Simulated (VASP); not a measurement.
# CaSe (P6_3/mmc) in VASP: a series of runs

Runs on CaSe. Level: PBE. Tasks: single point.

Program: VASP 6.6.1. These are calculated values, not measurements. Logs are shortened: lines on timing, memory, paths and dates and some standing lists are left out, and cuts for length are marked.

**1. The cell of the first run**

Symmetry: P6_3/mmc, No. 194, hexagonal system. Conventional cell: a = 4.880 Å, b = 4.880 Å, c = 5.922 Å, α = 90.00°, β = 90.00°, γ = 120.00°. Ca (site symmetry -6m2) has 5 Se at 2.82 to 2.96 Å within 3.7 Å. Within 3.7 Å of Se (site symmetry -6m2) lie 5 Ca at 2.82 to 2.96 Å.

**2. Single point, PBE (epitaxial xy strain -2.5%)**

The input, INCAR:

```
PREC     = Accurate       # precision mode
ENCUT    = 520            # plane-wave cutoff, eV
EDIFF    = 1E-7           # SCF threshold, eV
ISMEAR   = -1             # smearing method
SIGMA    = 0.02           # smearing width, eV
LREAL    = False          # projectors in reciprocal space
LASPH    = True           # aspherical terms in the spheres
NELM     = 80             # most SCF steps
ALGO     = Normal         # electronic algorithm
ISIF     = 2              # what is computed and relaxed
LWAVE    = False          # write WAVECAR
LCHARG   = True           # write CHGCAR
GGA      = PE             # functional
LELF     = True           # ELF
LVHAR    = True         
NBANDS   = 24             # bands
```

The input, KPOINTS:

```
Automatic mesh
0
Gamma
  6 6 4
```

The input, POSCAR:

```
CaSe
1.0
    4.8804567548      0.0000000000      0.0000000000
   -2.4402283774      4.2265995317      0.0000000000
    0.0000000000      0.0000000000      5.9217821073
Ca Se
2 2
Direct
    0.3333333333      0.6666666667     -0.0625000000
    0.6666666667      0.3333333333      0.4375000000
    0.3333333333      0.6666666667      0.4375000000
    0.6666666667      0.3333333333      0.9375000000
```

Potentials or basis: VASP PAW PBE potentials, release 64 (Ca_sv, Se).

Command:

```bash
cat potpaw_PBE.64/Ca_sv/POTCAR potpaw_PBE.64/Se/POTCAR > POTCAR
mpirun -np 1 vasp_std > vasp.out
```

OUTCAR:

```text
PREC = Accurate
   ENCUT = 520
   EDIFF = 1E-7
   ISMEAR = -1
   LREAL = False
   LASPH = True
   NELM = 80
   ISIF = 2
   GGA = PE

 ion  position               nearest neighbor table
   1  0.333  0.667  0.938-   4 2.82   4 2.82   4 2.82   3 2.96   3 2.96
   2  0.667  0.333  0.438-   3 2.82   3 2.82   3 2.82   4 2.96   4 2.96
   3  0.333  0.667  0.438-   2 2.82   2 2.82   2 2.82   1 2.96   1 2.96
   4  0.667  0.333  0.938-   1 2.82   1 2.82   1 2.82   2 2.96   2 2.96

  LATTYP: Found a hexagonal cell.
 ALAT       =     4.8804567548
 C/A-ratio  =     1.2133663722

  Lattice vectors:

 A1 = (   4.8804567548,   0.0000000000,   0.0000000000)
 A2 = (  -2.4402283774,   4.2265995317,   0.0000000000)
 A3 = (   0.0000000000,   0.0000000000,   5.9217821073)

Analysis of symmetry for initial positions (statically):
=====================================================================
 Subroutine PRICEL returns:
 Original cell was already a primitive cell.

 Routine SETGRP: Setting up the symmetry group for a
 hexagonal supercell.

 Subroutine GETGRP returns: Found 24 space group operations
 (whereof  6 operations were pure point group operations)
 out of a pool of 24 trial point group operations.

The static configuration has the point symmetry C_3v.
 The point group associated with its full space group is D_6h.

Analysis of symmetry for dynamics (positions and initial velocities):
=====================================================================
 Subroutine PRICEL returns:
 Original cell was already a primitive cell.

 Routine SETGRP: Setting up the symmetry group for a
 hexagonal supercell.

 Subroutine GETGRP returns: Found 24 space group operations
 (whereof  6 operations were pure point group operations)
 out of a pool of 24 trial point group operations.

The dynamic configuration has the point symmetry C_3v.
 The point group associated with its full space group is D_6h.

 Subroutine INISYM returns: Found 24 space group operations
 (whereof  6 operations are pure point group operations),
 and found     1 'primitive' translations

----------------------------------------------------------------------------------------

                                     Primitive cell

  volume of cell :     122.1530

  direct lattice vectors                    reciprocal lattice vectors
     4.880456755  0.000000000  0.000000000     0.204898855  0.118298409  0.000000000
    -2.440228377  4.226599532  0.000000000     0.000000000  0.236596818  0.000000000
     0.000000000  0.000000000  5.921782107     0.000000000  0.000000000  0.168868084

  length of vectors
     4.880456755  4.880456755  5.921782107     0.236596818  0.236596818  0.168868084

  position of ions in fractional coordinates (direct lattice)
     0.333333333  0.666666667  0.937500000
     0.666666667  0.333333333  0.437500000
     0.333333333  0.666666667  0.437500000
     0.666666667  0.333333333  0.937500000

  ion indices of the primitive-cell ions
   primitive index   ion index
                 1           1
                 2           2
                 3           3
                 4           4

----------------------------------------------------------------------------------------

 KPOINTS: Automatic mesh

Automatic generation of k-mesh.
 Grid dimensions read from file:
 generate k-points for:    6    6    4

 Generating k-lattice:

  Cartesian coordinates                     Fractional coordinates (reciprocal lattice)
     0.034149809  0.019716401  0.000000000     0.166666667  0.000000000  0.000000000
     0.000000000  0.039432803  0.000000000     0.000000000  0.166666667  0.000000000
     0.000000000  0.000000000  0.042217021     0.000000000  0.000000000  0.250000000

  Length of vectors
     0.039432803  0.039432803  0.042217021

  Shift w.r.t. Gamma in fractional coordinates (k-lattice)
     0.000000000  0.000000000  0.000000000

 Subroutine IBZKPT returns following result:
 ===========================================

 Found     21 irreducible k-points:

 Following reciprocal coordinates:
            Coordinates               Weight
  0.000000  0.000000  0.000000      1.000000
  0.166667  0.000000  0.000000      6.000000
  0.333333 -0.000000  0.000000      6.000000
  0.500000 -0.000000  0.000000      3.000000
  0.166667  0.166667  0.000000      6.000000
  0.333333  0.166667  0.000000     12.000000
[... 13 lines left out ...]
  0.333333  0.166667  0.500000     12.000000
  0.333333  0.333333  0.500000      2.000000
   k-points           NKPTS =     21   k-points in BZ     NKDIM =     21   number of bands    NBANDS=     24
   number of dos      NEDOS =    301   number of ions     NIONS =      4
   total plane-waves  NPLWV =  62208
   dimension x,y,z NGX =    36 NGY =   36 NGZ =   48
   dimension x,y,z NGXF=    72 NGYF=   72 NGZF=   96
   ions per type =               2   2
   NGX,Y,Z   is equivalent  to a cutoff of  12.26, 12.26, 13.48 a.u.
   NGXF,Y,Z  is equivalent  to a cutoff of  24.53, 24.53, 26.95 a.u.
 SYSTEM =  unknown system
   PREC   = accura    normal or accurate (medium, high low for compatibility)
   ISTART =      0    job   : 0-new  1-cont  2-samecut
   ICHARG =      2    charge: 1-file 2-atom 10-const
   ISPIN  =      1    spin polarized calculation?
   LNONCOLLINEAR =      F non collinear calculations
   LSORBIT =      F    spin-orbit coupling
   LASPH  =      T    aspherical Exc in radial PAW
   ENCUT  =  520.0 eV  38.22 Ry    6.18 a.u.   9.07  9.07 11.01*2*pi/ulx,y,z
   NELM   =     80;   NELMIN=  2; NELMDL= -5     # of ELM steps
   EDIFF  = 0.1E-06   stopping-criterion for ELM
   LREAL  =      F    real-space projection
   EDIFFG = 0.1E-05   stopping-criterion for IOM
   NSW    =      0    number of steps for IOM
   IBRION =     -1    ionic relax: 0-MD 1-quasi-New 2-CG
   NFREE  =      0    steps in history (QN), initial steepest desc. (CG)
   ISIF   =      2    stress and relaxation
   ISYM   =      2    0-nonsym 1-usesym 2-fastsym
   POTIM  = 0.5000    time-step for ionic-motion
   TEBEG  =    0.0;   TEEND  =   0.0 temperature during run
   PSTRESS=    0.0 pullay stress
   NELECT =      32.0000    total number of electrons
   NUPDOWN=      -1.0000    fix difference up-down
   EMIN   =  10.00;   EMAX   =-10.00  energy-range for DOS
   EFERMI =   0.00;   METHOD = LEGACY
   ISMEAR =    -1;   SIGMA  =   0.02  broadening in eV -4-tet -1-fermi 0-gaus
   EFERMI_NEDOS =   21; number of points for ismear=-14 and -15
   IALGO  =     38    algorithm
   IMIX   =      4    mixing-type and parameters
     AMIX     =   0.40;   BMIX     =  1.00
     AMIX_MAG =   1.60;   BMIX_MAG =  1.00
  volume/ion in A,a.u.               =      30.54       206.08
  Fermi-wavevector in a.u.,A,eV,Ry     =   1.047507  1.979501 14.929270  1.097270
  Thomas-Fermi vector in A             =   2.182390
   LORBIT       =      0    0 simple, 1 ext, 2 COOP (PROOUT), +10 PAW based schemes
   GGA     = PE    functional components
   LHFCALC =     F    Hartree Fock is set to
   AEXX    =    0.0000 exact exchange contribution
   IVDW    =     0    specifies the selected vdW correction
   LEPSILON=     F    determine dielectric tensor
   LRPA    =     F    only Hartree local field effects (RPA)
 non-spin polarized calculation
  energy-cutoff  :      520.00
  volume of cell :      122.15
 maximum number of plane-waves:      3321
   NGX = 19   NGY = 19   NGZ = 23

 number of electron      32.0000000 magnetization

 Free energy of the ion-electron system (eV)
  ---------------------------------------------------
  ext. energy  EPLUGINS =         0.00000000
  ---------------------------------------------------
  free energy    TOTEN  =       -18.42824756 eV

  energy without entropy =      -18.42824756  energy(sigma->0) =      -18.42824756

 E-fermi :   1.8560     XC(G=0):  -8.2046

 val. band max:        1.4395966207   @ k =   0.0000   0.0000   0.0000
 cond. band min:       3.7905210557   @ k =   0.3333   0.3333   0.0000
 fundamental gap:      2.3509244350
 Fermi energy:         1.8559840159

 k-point     1 :       0.0000    0.0000    0.0000
  band No.  band energies     occupation
      1     -38.3450      2.00000
      2     -38.3354      2.00000
      3     -19.4122      2.00000
      4     -19.4077      2.00000
      5     -19.4077      2.00000
      6     -19.3768      2.00000
[... 16 lines left out ...]
     23       6.8228      0.00000
     24       7.4425      0.00000

 k-point     2 :       0.1667    0.0000    0.0000
  band No.  band energies     occupation
      1     -38.3442      2.00000
      2     -38.3358      2.00000
      3     -19.4144      2.00000
      4     -19.4103      2.00000
      5     -19.4068      2.00000
      6     -19.3861      2.00000
[... 16 lines left out ...]
     23       6.9108      0.00000
     24       7.0025      0.00000

 k-point     3 :       0.3333   -0.0000    0.0000
  band No.  band energies     occupation
      1     -38.3424      2.00000
      2     -38.3369      2.00000
      3     -19.4277      2.00000
      4     -19.4154      2.00000
      5     -19.4047      2.00000
      6     -19.3930      2.00000
[... 16 lines left out ...]
     23       6.7716      0.00000
     24       6.9874      0.00000
[... 433 lines left out ...]
 k-point    20 :       0.3333    0.1667    0.5000
  band No.  band energies     occupation
      1     -38.3394      2.00000
      2     -38.3394      2.00000
      3     -19.4507      2.00000
      4     -19.4507      2.00000
      5     -19.4001      2.00000
      6     -19.4001      2.00000
[... 16 lines left out ...]
     23       7.0200      0.00000
     24       7.0200      0.00000

 k-point    21 :       0.3333    0.3333    0.5000
  band No.  band energies     occupation
      1     -38.3394      2.00000
      2     -38.3394      2.00000
      3     -19.4540      2.00000
      4     -19.4540      2.00000
      5     -19.4034      2.00000
      6     -19.4034      2.00000
[... 16 lines left out ...]
     23       7.1124      0.00000
     24       7.1124      0.00000

------------------------ aborting loop because EDIFF is reached ----------------------------------------

  FORCE on cell =-STRESS in cart. coord.  units (eV):
  Direction    XX          YY          ZZ          XY          YZ          ZX
  --------------------------------------------------------------------------------------
  -------------------------------------------------------------------------------------
  Total        2.5281044      2.5281044      0.5039234      0.0000000      0.0000000      0.0000000
  in kB       33.1590129     33.1590129      6.6095384      0.0000000      0.0000000      0.0000000
  external PRESSURE =      24.3091881 kB  Pullay stress =       0.0000000 kB

 VOLUME and BASIS-vectors are now :
 -----------------------------------------------------------------------------
  energy-cutoff  :      520.00
  volume of cell :      122.15
      direct lattice vectors                 reciprocal lattice vectors
     4.880456755  0.000000000  0.000000000     0.204898855  0.118298409  0.000000000
    -2.440228377  4.226599532  0.000000000     0.000000000  0.236596818  0.000000000
     0.000000000  0.000000000  5.921782107     0.000000000  0.000000000  0.168868084

 POSITION                                       TOTAL-FORCE (eV/Angst)
 -----------------------------------------------------------------------------------
     -0.00000      2.81773      5.55167        -0.000000     -0.000000      0.000000
      2.44023      1.40887      2.59078         0.000000      0.000000     -0.000000
     -0.00000      2.81773      2.59078        -0.000000     -0.000000     -0.000000
      2.44023      1.40887      5.55167         0.000000      0.000000      0.000000
 -----------------------------------------------------------------------------------
    total drift:                               -0.000000      0.000000      0.000000

  FREE ENERGIE OF THE ION-ELECTRON SYSTEM (eV)
  ---------------------------------------------------
  free  energy   TOTEN  =       -18.4282475605 eV

  energy  without entropy=      -18.4282475605  energy(sigma->0) =      -18.42824756
```

Run time: 44 s. Hardware: 1 thread of AMD EPYC 9R45 (Zen 5), shared host; peak memory 0.23 GiB.

Results:

- Free energy: -18.4282 eV
- Pressure: 2.4 GPa
- Band gap on the k mesh: 2.35 eV (least direct gap 2.68 eV)

Caveat: the cell differs from its parent crystal (epitaxial xy strain -2.5%); the structure was generated, so it needn't be the stable form of CaSe.

(Continued in part 2 of 2.)
